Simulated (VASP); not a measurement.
# Sr3HfBi (P1) in VASP: single point with PBE

Aim: the single point of Sr3HfBi with PBE.

All numbers are computed with VASP 6.6.1; they aren't measurements. Logs are shortened: lines on timing, memory, paths and dates and some standing lists are left out, and cuts for length are marked.

## 1. The cell of the first run

The typed cell holds 10 atoms: a = 6.992 Å, b = 7.473 Å, c = 8.305 Å, α = 73.96°, β = 72.67°, γ = 80.14°.

## 2. Single point, PBE

INCAR

```
SYSTEM = Sr3HfBi
PREC = Accurate ; ENCUT = 500
EDIFF = 1E-6 ; ISMEAR = 0
SIGMA = 0.1 ; LREAL = .FALSE.
LASPH = .TRUE. ; NELM = 120
ALGO = Normal ; ISIF = 2
LWAVE = .FALSE. ; LCHARG = .FALSE.
GGA = PE ; NBANDS = 66
GGA_COMPAT = .FALSE.
```

KPOINTS

```
Automatic mesh
0
G
  4 4 2
  0 0 0
```

POSCAR

```
Sr3HfBi
1.0
    6.9917821523      0.0000000000      0.0000000000
    1.2789981944      7.3624049685      0.0000000000
    2.4736617929      1.8991599628      7.6967887354
Sr Hf Bi
6 2 2
Direct
    0.9449250721      0.9574238430      0.5284069958
    0.9651420345      0.9267132461      0.0193811934
    0.3837065048      0.1699540377      0.6173451639
    0.3894681297      0.2115321648      0.0985732940
    0.8354133262      0.4668556506      0.6744468148
    0.8231187443      0.4481000458      0.1860001163
    0.2964904422      0.6292953200      0.7072984047
    0.2920764750      0.6244455422      0.3311870089
    0.4804503870      0.7403542324      0.9472980614
    0.5892088846      0.8253259174      0.3900629467
```

Potentials or basis: VASP PAW PBE potentials, release 64 (Sr_sv, Hf_pv, Bi_d).

Started as:

```bash
$ cat potpaw_PBE.64/Sr_sv/POTCAR potpaw_PBE.64/Hf_pv/POTCAR potpaw_PBE.64/Bi_d/POTCAR > POTCAR
$ mpirun -np 1 vasp_std > vasp.out
```

OUTCAR:

```text
SYSTEM = Sr3HfBi
   PREC = Accurate
   ENCUT = 500
   EDIFF = 1E-6
   ISMEAR = 0
   LREAL = .FALSE.
   LASPH = .TRUE.
   NELM = 120
   ISIF = 2
   GGA = PE

 ion  position               nearest neighbor table
   1  0.945  0.957  0.528-  10 3.41   7 3.52   8 3.55   5 3.67   3 3.91   3 4.02   2 4.06   6 4.11
                             9 4.15   5 4.19   4 4.20   2 4.26  10 4.31
   2  0.965  0.927  0.019-  10 3.40   9 3.57   6 3.65   7 3.86   8 3.94   3 3.96   1 4.06   9 4.13
                             4 4.17   4 4.23   1 4.26   6 4.35   5 4.38
   3  0.384  0.170  0.617-  10 3.47   7 3.63   8 3.65   9 3.71   1 3.91   2 3.96   1 4.02   7 4.02
                             5 4.05   4 4.11   4 4.22   6 4.26   5 4.36
   4  0.389  0.212  0.099-  10 3.59   9 3.90   8 3.94   9 3.95   7 3.96   6 3.99   6 4.09   3 4.11
                             2 4.17   5 4.19   1 4.20   3 4.22   2 4.23   8 4.36
   5  0.835  0.467  0.674-   9 3.60  10 3.61   1 3.67   8 3.70   7 3.71   7 3.74   3 4.05   6 4.12
                             6 4.19   4 4.19   1 4.19   3 4.36   2 4.38
   6  0.823  0.448  0.186-  10 3.59   9 3.62   2 3.65   8 3.68   4 3.99   4 4.09   1 4.11   5 4.12
                             5 4.19   3 4.26   8 4.32   2 4.35   7 4.39
   7  0.296  0.629  0.707-  10 2.99   9 3.02   8 3.14   1 3.52   3 3.63   5 3.71   5 3.74   2 3.86
                             4 3.96   3 4.02   6 4.39
   8  0.292  0.624  0.331-  10 2.98   9 3.00   7 3.14   1 3.55   3 3.65   6 3.68   5 3.70   4 3.94
                             2 3.94   6 4.32   4 4.36
   9  0.480  0.740  0.947-   8 3.00   7 3.02   2 3.57   5 3.60   6 3.62   3 3.71   4 3.90   4 3.95
                             2 4.13   1 4.15
  10  0.589  0.825  0.390-   8 2.98   7 2.99   2 3.40   1 3.41   3 3.47   6 3.59   4 3.59   5 3.61
                             1 4.31

  LATTYP: Found a triclinic cell.
 ALAT       =     6.9917821523
 B/A-ratio  =     1.3328285540
 C/A-ratio  =     1.1877657271
 COS(alpha) =     0.0019267610
 COS(beta)  =     0.2978664870
 COS(gamma) =     0.6130354991

  Lattice vectors:

 A1 = (  -6.9917821523,   0.0000000000,   0.0000000000)
 A2 = (  -5.7127839579,   7.3624049685,   0.0000000000)
 A3 = (  -2.4736617929,  -1.8991599628,  -7.6967887354)

Analysis of symmetry for initial positions (statically):
=====================================================================
 Subroutine PRICEL returns:
 Original cell was already a primitive cell.

 Routine SETGRP: Setting up the symmetry group for a
 triclinic supercell.

 Subroutine GETGRP returns: Found  1 space group operations
 (whereof  1 operations were pure point group operations)
 out of a pool of  2 trial point group operations.

The static configuration has the point symmetry C_1 .

Analysis of symmetry for dynamics (positions and initial velocities):
[... 137 lines left out ...]
   ISMEAR =     0;   SIGMA  =   0.10  broadening in eV -4-tet -1-fermi 0-gaus
   EFERMI_NEDOS =   21; number of points for ismear=-14 and -15
   IALGO  =     38    algorithm
   IMIX   =      4    mixing-type and parameters
     AMIX     =   0.40;   BMIX     =  1.00
     AMIX_MAG =   1.60;   BMIX_MAG =  1.00
  volume/ion in A,a.u.               =      39.62       267.37
  Fermi-wavevector in a.u.,A,eV,Ry     =   1.067989  2.018206 15.518804  1.140600
  Thomas-Fermi vector in A             =   2.203623
   LORBIT       =      0    0 simple, 1 ext, 2 COOP (PROOUT), +10 PAW based schemes
   GGA     = PE    functional components
   LHFCALC =     F    Hartree Fock is set to
   AEXX    =    0.0000 exact exchange contribution
   IVDW    =     0    specifies the selected vdW correction
   LEPSILON=     F    determine dielectric tensor
   LRPA    =     F    only Hartree local field effects (RPA)
 non-spin polarized calculation
 Gauss-broadening in eV      SIGMA  =   0.10
  energy-cutoff  :      500.00
  volume of cell :      396.20
 maximum number of plane-waves:     10090
 NGX is ok and might be reduce to    54

 number of electron     110.0000006 magnetization

 Free energy of the ion-electron system (eV)
  ---------------------------------------------------
  ext. energy  EPLUGINS =         0.00000000
  ---------------------------------------------------
  free energy    TOTEN  =       -37.48735032 eV

  energy without entropy =      -37.42241736  energy(sigma->0) =      -37.45488384

 E-fermi :   3.1285     XC(G=0):  -8.5527

 val. band max:        3.1259773438   @ k =   0.2500   0.5000   0.0000
 cond. band min:       3.1303216403   @ k =   0.5000   0.5000   0.5000
 fundamental gap:      0.0043442965
 Fermi energy:         3.1285410717

 k-point     1 :       0.0000    0.0000    0.0000
  band No.  band energies     occupation
      1     -33.1785      2.00000
      2     -33.1632      2.00000
      3     -33.0678      2.00000
      4     -32.8099      2.00000
      5     -32.7713      2.00000
      6     -32.7572      2.00000
[... 1369 lines left out ...]
     65       4.5839      0.00000
     66       4.9348      0.00000

------------------------ aborting loop because EDIFF is reached ----------------------------------------

  FORCE on cell =-STRESS in cart. coord.  units (eV):
  Direction    XX          YY          ZZ          XY          YZ          ZX
  --------------------------------------------------------------------------------------
  -------------------------------------------------------------------------------------
  Total       -0.2046996     -0.0446823     -0.4193007     -0.0910235     -0.0474256      0.0255740
  in kB       -0.8277713     -0.1806877     -1.6955827     -0.3680839     -0.1917813      0.1034170
  external PRESSURE =      -0.9013473 kB  Pullay stress =       0.0000000 kB

 VOLUME and BASIS-vectors are now :
 -----------------------------------------------------------------------------
  energy-cutoff  :      500.00
  volume of cell :      396.20
      direct lattice vectors                 reciprocal lattice vectors
     6.991782152  0.000000000  0.000000000     0.143025051 -0.024846335 -0.039835891
     1.278998194  7.362404968  0.000000000     0.000000000  0.135825183 -0.033514464
     2.473661793  1.899159963  7.696788735     0.000000000  0.000000000  0.129924314

 POSITION                                       TOTAL-FORCE (eV/Angst)
 -----------------------------------------------------------------------------------
      9.13835      8.05247      4.06704        -0.012199      0.010959      0.012942
      7.98127      6.85965      0.14917        -0.012005     -0.000294     -0.006789
      4.42727      2.42371      4.75158         0.003201     -0.026109      0.000882
      3.23746      1.74459      0.75870         0.004402     -0.010341      0.004414
      8.10649      4.71806      5.19107        -0.006631      0.021393     -0.004580
      6.78829      3.65234      1.43160        -0.008739     -0.005711      0.010251
      4.62748      5.97640      5.44393         0.051010      0.052266      0.003724
      3.66004      5.22640      2.54908         0.051189      0.021333     -0.059015
      6.64941      7.24986      7.29115        -0.044336     -0.058403      0.028868
      6.14009      6.81718      3.00223        -0.025892     -0.005093      0.009302
 -----------------------------------------------------------------------------------
    total drift:                               -0.000692     -0.000061     -0.000109

  FREE ENERGIE OF THE ION-ELECTRON SYSTEM (eV)
  ---------------------------------------------------
  free  energy   TOTEN  =       -37.4873503206 eV

  energy  without entropy=      -37.4224173591  energy(sigma->0) =      -37.45488384
```

Run time: 15 min. Hardware: 1 thread of Oxide Virtual Turin-like, shared host; peak memory 0.68 GiB.

Results:

- Free energy: -37.4874 eV
- Pressure: -0.1 GPa
- Largest force: 0.081 eV/Å
- Band gap on the k mesh: zero (bands 55 and 56 overlap by 0.04 eV)

Forces on the atoms (eV/Å):
```
Sr  -0.012  0.011  0.013
Sr  -0.012  0.000 -0.007
Sr   0.003 -0.026  0.001
Sr   0.004 -0.010  0.004
Sr  -0.007  0.021 -0.005
Sr  -0.009 -0.006  0.010
Hf   0.051  0.052  0.004
Hf   0.051  0.021 -0.059
Bi  -0.044 -0.058  0.029
Bi  -0.026 -0.005  0.009
```

Stress tensor (GPa, compression positive):
```
-0.08 -0.04  0.01
-0.04 -0.02 -0.02
 0.01 -0.02 -0.17
```

Caveat: the k points lie up to 0.41 Å⁻¹ apart; spin-orbit coupling is left out, which moves the levels of the heavy elements.
